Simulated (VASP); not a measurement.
Set up this calculation in VASP 6.6.1, as the native input.

```yaml
Task: single point
Functional: PBE
Potentials_or_basis: VASP PAW PBE potentials, release 64 (O)
Cutoff: 520 eV
k_mesh: 18 × 18 × 18
Occupations: fermi-dirac, width 0.03 eV
Spin: no spin polarisation
Dipole_correction: no
Further_INCAR_settings: ALGO = Normal; EDIFF = 1e-06; NBANDS = 9
```

The structure of O lies in POSCAR:

```
O
1.0
    1.9837356088      0.0000000000      0.0000000000
    0.0000000000      1.9837356088      0.0000000000
    0.0000000000      0.0000000000      1.9837356088
O
1
Direct
    0.0000000000      0.0000000000      0.0000000000
```

This cell differs from its parent crystal: volume scaled by 0.98.

These files were run (other wordings do the same):

INCAR

```
  PREC = Accurate
  ENCUT = 520
  EDIFF = 1E-6
  ISMEAR = -1
  SIGMA = 0.03
  LREAL = F
  LASPH = T
  NELM = 60
  ALGO = Normal
  ISIF = 2
  LWAVE = F
  LCHARG = F
  GGA = PE
  NBANDS = 9
```

KPOINTS

```
regular mesh
0
Gamma
  18 18 18
```

Potentials or basis: VASP PAW PBE potentials, release 64 (O).

Command:

```console
$ cat potpaw_PBE.64/O/POTCAR > POTCAR
$ mpirun -np 1 vasp_std > vasp.out
```

Results of the run:

```yaml
Pressure: 3.3 GPa
Band_gap_on_the_k_mesh: zero (band 3 reaches 4.93 eV, above the bottom of band 4 at -0.80 eV)
```

Wall time 2.6 s on 1 thread of Intel(R) Xeon(R) 6975P-C (Granite Rapids), with other jobs on the host, peak memory 0.11 GiB.
